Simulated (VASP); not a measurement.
# HoO3 (P-3m1) in VASP: further runs

Runs on HoO3. Level: PBE. Tasks: single point, relaxation of cell and atoms.

Everything below comes from runs of VASP 6.6.1. Logs are shortened: lines on timing, memory, paths and dates and some standing lists are left out, and cuts for length are marked.

## 1. The cell of the first run

The structure is trigonal, space group P-3m1 (No. 164). The conventional cell has a = 3.671 Å, b = 3.671 Å, c = 4.048 Å, α = 90.00°, β = 90.00°, γ = 120.00°. Within 2.7 Å of Ho (site symmetry -3m) lie 8 O at 2.02 to 2.17 Å. O (site symmetry 3m) has 3 Ho at 2.17 Å and 6 O at 2.30 to 2.64 Å within 2.9 Å. Within 2.7 Å of O (site symmetry -3m) lie 2 Ho at 2.02 Å and 6 O at 2.64 Å.

The cell was generated, and may not be a known phase.

## 2. Single point, PBE

INCAR

```
  PREC = Accurate
  ENCUT = 600
  EDIFF = 1E-6
  ISMEAR = 0
  SIGMA = 0.1
  LREAL = False
  LASPH = True
  NELM = 200
  ALGO = Normal
  ISIF = 2
  LWAVE = False
  LCHARG = False
  GGA = PE
  NBANDS = 22
  GGA_COMPAT = False
  LMAXMIX = 6
```

KPOINTS

```
Automatic mesh
0
Gamma
  6 6 4
```

POSCAR

```
HoO3
1.0
    3.6712506800      0.0000000000      0.0000000000
   -1.8356253400      3.1793963500      0.0000000000
    0.0000000000      0.0000000000      4.0477200200
Ho O
1 3
Direct
    0.0000000000      0.0000000000      0.5000000000
    0.3333333300      0.6666666700      0.6099893500
    0.6666666700      0.3333333300      0.3900106500
    0.0000000000      0.0000000000      0.0000000000
```

Potentials or basis: VASP PAW PBE potentials, release 64 (Ho_3, O), 4f in core.

The run is started by

```bash
> cat potpaw_PBE.64/Ho_3/POTCAR potpaw_PBE.64/O/POTCAR > POTCAR
> mpirun -np 1 vasp_std > vasp.out
```

OUTCAR:

```text
PREC = Accurate
   ENCUT = 600
   EDIFF = 1E-6
   ISMEAR = 0
   LREAL = False
   LASPH = True
   NELM = 200
   ISIF = 2
   GGA = PE

 ion  position               nearest neighbor table
   1  0.000  0.000  0.500-   4 2.02   4 2.02   2 2.17   3 2.17   2 2.17   3 2.17   3 2.17   2 2.17

   2  0.333  0.667  0.610-   1 2.17   1 2.17   1 2.17
   3  0.667  0.333  0.390-   1 2.17   1 2.17   1 2.17
   4  0.000  0.000  0.000-   1 2.02   1 2.02

  LATTYP: Found a hexagonal cell.
 ALAT       =     3.6712506800
 C/A-ratio  =     1.1025452558

  Lattice vectors:

 A1 = (   3.6712506800,   0.0000000000,   0.0000000000)
 A2 = (  -1.8356253400,   3.1793963500,   0.0000000000)
 A3 = (   0.0000000000,   0.0000000000,   4.0477200200)

Analysis of symmetry for initial positions (statically):
=====================================================================
 Subroutine PRICEL returns:
 Original cell was already a primitive cell.

 Routine SETGRP: Setting up the symmetry group for a
 hexagonal supercell.

 Subroutine GETGRP returns: Found 12 space group operations
 (whereof 12 operations were pure point group operations)
 out of a pool of 24 trial point group operations.

The static configuration has the point symmetry D_3d.

Analysis of symmetry for dynamics (positions and initial velocities):
=====================================================================
 Subroutine PRICEL returns:
 Original cell was already a primitive cell.

 Routine SETGRP: Setting up the symmetry group for a
 hexagonal supercell.

 Subroutine GETGRP returns: Found 12 space group operations
 (whereof 12 operations were pure point group operations)
 out of a pool of 24 trial point group operations.

The dynamic configuration has the point symmetry D_3d.

 Subroutine INISYM returns: Found 12 space group operations
 (whereof 12 operations are pure point group operations),
 and found     1 'primitive' translations

----------------------------------------------------------------------------------------

                                     Primitive cell

  volume of cell :      47.2464

  direct lattice vectors                    reciprocal lattice vectors
     3.671250680  0.000000000  0.000000000     0.272386739  0.157262557  0.000000000
    -1.835625340  3.179396350  0.000000000     0.000000000  0.314525114  0.000000000
     0.000000000  0.000000000  4.047720020     0.000000000  0.000000000  0.247052661

  length of vectors
     3.671250680  3.671250678  4.047720020     0.314525114  0.314525114  0.247052661

  position of ions in fractional coordinates (direct lattice)
     0.000000000  0.000000000  0.500000000
     0.333333330  0.666666670  0.609989350
     0.666666670  0.333333330  0.390010650
     0.000000000  0.000000000  0.000000000

  ion indices of the primitive-cell ions
   primitive index   ion index
                 1           1
                 2           2
                 3           3
                 4           4

----------------------------------------------------------------------------------------

 KPOINTS: Automatic mesh

Automatic generation of k-mesh.
 Grid dimensions read from file:
 generate k-points for:    6    6    4

 Generating k-lattice:

  Cartesian coordinates                     Fractional coordinates (reciprocal lattice)
     0.045397790  0.026210426  0.000000000     0.166666667  0.000000000  0.000000000
     0.000000000  0.052420852  0.000000000     0.000000000  0.166666667  0.000000000
     0.000000000  0.000000000  0.061763165     0.000000000  0.000000000  0.250000000

  Length of vectors
     0.052420852  0.052420852  0.061763165

  Shift w.r.t. Gamma in fractional coordinates (k-lattice)
     0.000000000  0.000000000  0.000000000

 Subroutine IBZKPT returns following result:
 ===========================================

 Found     24 irreducible k-points:

 Following reciprocal coordinates:
            Coordinates               Weight
  0.000000  0.000000  0.000000      1.000000
  0.166667 -0.000000  0.000000      6.000000
  0.333333  0.000000  0.000000      6.000000
  0.500000  0.000000  0.000000      3.000000
  0.166667  0.166667  0.000000      6.000000
  0.333333  0.166667  0.000000     12.000000
[... 16 lines left out ...]
  0.333333  0.166667  0.500000     12.000000
  0.333333  0.333333  0.500000      2.000000
   k-points           NKPTS =     24   k-points in BZ     NKDIM =     24   number of bands    NBANDS=     22
   number of dos      NEDOS =    301   number of ions     NIONS =      4
   total plane-waves  NPLWV =  28800
   dimension x,y,z NGX =    30 NGY =   30 NGZ =   32
   dimension x,y,z NGXF=    60 NGYF=   60 NGZF=   64
   ions per type =               1   3
   NGX,Y,Z   is equivalent  to a cutoff of  13.58, 13.58, 13.14 a.u.
   NGXF,Y,Z  is equivalent  to a cutoff of  27.17, 27.17, 26.29 a.u.
 SYSTEM =  unknown system
   PREC   = accura    normal or accurate (medium, high low for compatibility)
   ISTART =      0    job   : 0-new  1-cont  2-samecut
   ICHARG =      2    charge: 1-file 2-atom 10-const
   ISPIN  =      1    spin polarized calculation?
   LNONCOLLINEAR =      F non collinear calculations
   LSORBIT =      F    spin-orbit coupling
   LASPH  =      T    aspherical Exc in radial PAW
   ENCUT  =  600.0 eV  44.10 Ry    6.64 a.u.   7.33  7.33  8.08*2*pi/ulx,y,z
   NELM   =    200;   NELMIN=  2; NELMDL= -5     # of ELM steps
   EDIFF  = 0.1E-05   stopping-criterion for ELM
   LREAL  =      F    real-space projection
   EDIFFG = 0.1E-04   stopping-criterion for IOM
   NSW    =      0    number of steps for IOM
   IBRION =     -1    ionic relax: 0-MD 1-quasi-New 2-CG
   NFREE  =      0    steps in history (QN), initial steepest desc. (CG)
   ISIF   =      2    stress and relaxation
   ISYM   =      2    0-nonsym 1-usesym 2-fastsym
   POTIM  = 0.5000    time-step for ionic-motion
   TEBEG  =    0.0;   TEEND  =   0.0 temperature during run
   PSTRESS=    0.0 pullay stress
   NELECT =      27.0000    total number of electrons
   NUPDOWN=      -1.0000    fix difference up-down
   EMIN   =  10.00;   EMAX   =-10.00  energy-range for DOS
   EFERMI =   0.00;   METHOD = LEGACY
   ISMEAR =     0;   SIGMA  =   0.10  broadening in eV -4-tet -1-fermi 0-gaus
   EFERMI_NEDOS =   21; number of points for ismear=-14 and -15
   IALGO  =     38    algorithm
   IMIX   =      4    mixing-type and parameters
     AMIX     =   0.40;   BMIX     =  1.00
     AMIX_MAG =   1.60;   BMIX_MAG =  1.00
  volume/ion in A,a.u.               =      11.81        79.71
  Fermi-wavevector in a.u.,A,eV,Ry     =   1.358542  2.567272 25.111402  1.845636
  Thomas-Fermi vector in A             =   2.485366
   LORBIT       =      0    0 simple, 1 ext, 2 COOP (PROOUT), +10 PAW based schemes
   GGA     = PE    functional components
   LHFCALC =     F    Hartree Fock is set to
   AEXX    =    0.0000 exact exchange contribution
   IVDW    =     0    specifies the selected vdW correction
   LEPSILON=     F    determine dielectric tensor
   LRPA    =     F    only Hartree local field effects (RPA)
 non-spin polarized calculation
 Gauss-broadening in eV      SIGMA  =   0.10
  energy-cutoff  :      600.00
  volume of cell :       47.25
 maximum number of plane-waves:      1600
 NGX is ok and might be reduce to    30
   NGX = 15   NGY = 15   NGZ = 17

 number of electron      26.9999993 magnetization

 Free energy of the ion-electron system (eV)
  ---------------------------------------------------
  ext. energy  EPLUGINS =         0.00000000
  ---------------------------------------------------
  free energy    TOTEN  =       -23.07989824 eV

  energy without entropy =      -23.04081358  energy(sigma->0) =      -23.06035591

 E-fermi :   0.7083     XC(G=0): -10.7863

 val. band max:        0.6958042915   @ k =   0.3333   0.3333   0.0000
 cond. band min:       0.7086618733   @ k =   0.3333   0.0000   0.5000
 fundamental gap:      0.0128575818
 Fermi energy:         0.7083226311

 k-point     1 :       0.0000    0.0000    0.0000
  band No.  band energies     occupation
      1     -19.7667      2.00000
      2     -19.0780      2.00000
      3     -19.0780      2.00000
      4     -17.2681      2.00000
      5     -15.8472      2.00000
      6     -14.5032      2.00000
[... 14 lines left out ...]
     21      15.0924      0.00000
     22      15.2748      0.00000

 k-point     2 :       0.1667   -0.0000    0.0000
  band No.  band energies     occupation
      1     -19.8587      2.00000
      2     -19.7153      2.00000
      3     -19.1319      2.00000
      4     -16.3792      2.00000
      5     -15.7235      2.00000
      6     -14.7611      2.00000
[... 14 lines left out ...]
     21      14.5231      0.00000
     22      15.0182      0.00000

 k-point     3 :       0.3333    0.0000    0.0000
  band No.  band energies     occupation
      1     -20.7016      2.00000
      2     -19.6228      2.00000
      3     -19.2369      2.00000
      4     -15.9858      2.00000
      5     -15.5956      2.00000
      6     -14.3161      2.00000
[... 14 lines left out ...]
     21      13.7578      0.00000
     22      14.6138      0.00000

 k-point     4 :       0.5000    0.0000    0.0000
  band No.  band energies     occupation
      1     -21.0108      2.00000
      2     -19.5696      2.00000
      3     -19.2881      2.00000
      4     -16.0185      2.00000
      5     -15.7329      2.00000
      6     -13.6939      2.00000
[... 14 lines left out ...]
     21      13.6670      0.00000
     22      14.4211      0.00000

 k-point     5 :       0.1667    0.1667    0.0000
  band No.  band energies     occupation
      1     -20.4386      2.00000
      2     -19.6771      2.00000
      3     -19.3474      2.00000
      4     -15.9598      2.00000
      5     -15.0665      2.00000
      6     -15.0176      2.00000
[... 417 lines left out ...]
 k-point    22 :       0.1667    0.1667    0.5000
  band No.  band energies     occupation
      1     -20.8516      2.00000
      2     -20.4062      2.00000
      3     -19.3451      2.00000
      4     -15.1160      2.00000
      5     -15.0573      2.00000
      6     -13.0972      2.00000
[... 14 lines left out ...]
     21      14.7900      0.00000
     22      15.7054      0.00000

 k-point    23 :       0.3333    0.1667    0.5000
  band No.  band energies     occupation
      1     -20.8371      2.00000
      2     -20.7183      2.00000
      3     -19.6737      2.00000
      4     -15.2762      2.00000
      5     -14.0906      2.00000
      6     -13.0841      2.00000
[... 14 lines left out ...]
     21      15.1815      0.00000
     22      16.3698      0.00000

 k-point    24 :       0.3333    0.3333    0.5000
  band No.  band energies     occupation
      1     -20.7593      2.00000
      2     -20.3998      2.00000
      3     -20.3998      2.00000
      4     -14.4672      2.00000
      5     -14.4672      2.00000
      6     -13.0805      2.00000
[... 14 lines left out ...]
     21      15.2713      0.00000
     22      16.3594      0.00000

------------------------ aborting loop because EDIFF is reached ----------------------------------------

  FORCE on cell =-STRESS in cart. coord.  units (eV):
  Direction    XX          YY          ZZ          XY          YZ          ZX
  --------------------------------------------------------------------------------------
  -------------------------------------------------------------------------------------
  Total       10.6461242     10.6461242     10.5289687      0.0000000     -0.0000000     -0.0000000
  in kB      361.0213917    361.0213912    357.0485217      0.0000000     -0.0000000     -0.0000000
  external PRESSURE =     359.6971015 kB  Pullay stress =       0.0000000 kB

 VOLUME and BASIS-vectors are now :
 -----------------------------------------------------------------------------
  energy-cutoff  :      600.00
  volume of cell :       47.25
      direct lattice vectors                 reciprocal lattice vectors
     3.671250680  0.000000000  0.000000000     0.272386739  0.157262557  0.000000000
    -1.835625340  3.179396350  0.000000000     0.000000000  0.314525114  0.000000000
     0.000000000  0.000000000  4.047720020     0.000000000  0.000000000  0.247052661

 POSITION                                       TOTAL-FORCE (eV/Angst)
 -----------------------------------------------------------------------------------
      0.00000      0.00000      2.02386         0.000000      0.000000      0.000000
     -0.00000      2.11960      2.46907         0.000000      0.000000      1.132119
      1.83563      1.05980      1.57865        -0.000000      0.000000     -1.132119
      0.00000      0.00000      0.00000         0.000000      0.000000      0.000000
 -----------------------------------------------------------------------------------
    total drift:                                0.000000     -0.000000      0.000000

  FREE ENERGIE OF THE ION-ELECTRON SYSTEM (eV)
  ---------------------------------------------------
  free  energy   TOTEN  =       -23.0798982373 eV

  energy  without entropy=      -23.0408135818  energy(sigma->0) =      -23.06035591
```

Wall time 23 s (1 thread of Intel Xeon 6975P-C (Granite Rapids), shared host); peak memory 0.19 GiB.

Results:

* Free energy: -23.0799 eV
* Pressure: 36.0 GPa
* Largest force: 1.132 eV/Å
* Band gap on the k mesh: zero (an odd number of electrons rules out a gap without spin polarisation)

Forces on the atoms (eV/Å):
```
Ho   0.000  0.000  0.000
O    0.000  0.000  1.132
O    0.000  0.000 -1.132
O    0.000  0.000  0.000
```

Levels at points of the mesh, in eV from the Fermi level:
```csv
k point,band 10,band 11,band 12,band 13,band 14,band 15,band 16,band 17
"(0.00, 0.00, 0.00)",-1.21,-0.87,-0.87,0.22,0.45,0.45,7.77,7.77
"(0.50, 0.00, 0.00)",-1.41,-1.32,-1.13,-0.71,0.11,0.53,7.68,7.92
"(0.00, 0.00, 0.50)",-1.92,-1.34,-1.34,-0.81,0.28,0.28,9.67,9.67
"(0.50, 0.00, 0.50)",-2.06,-1.98,-1.91,-0.26,0.03,0.11,9.38,9.50
```

Caveat: the k points lie up to 0.39 Å⁻¹ apart, too coarse for converged energies and pressures of a metal; spin-orbit coupling is left out, which moves the levels of the heavy elements; the 4f electrons are frozen in the core, so they carry no moment and show no levels; an odd number of electrons without spin polarisation forces a metal; a magnetic or distorted state may lie lower; the run has no spin polarisation.

[end of part 1 of 3]

The gap in the log of VASP goes by the Fermi energy; the results here count the filled bands.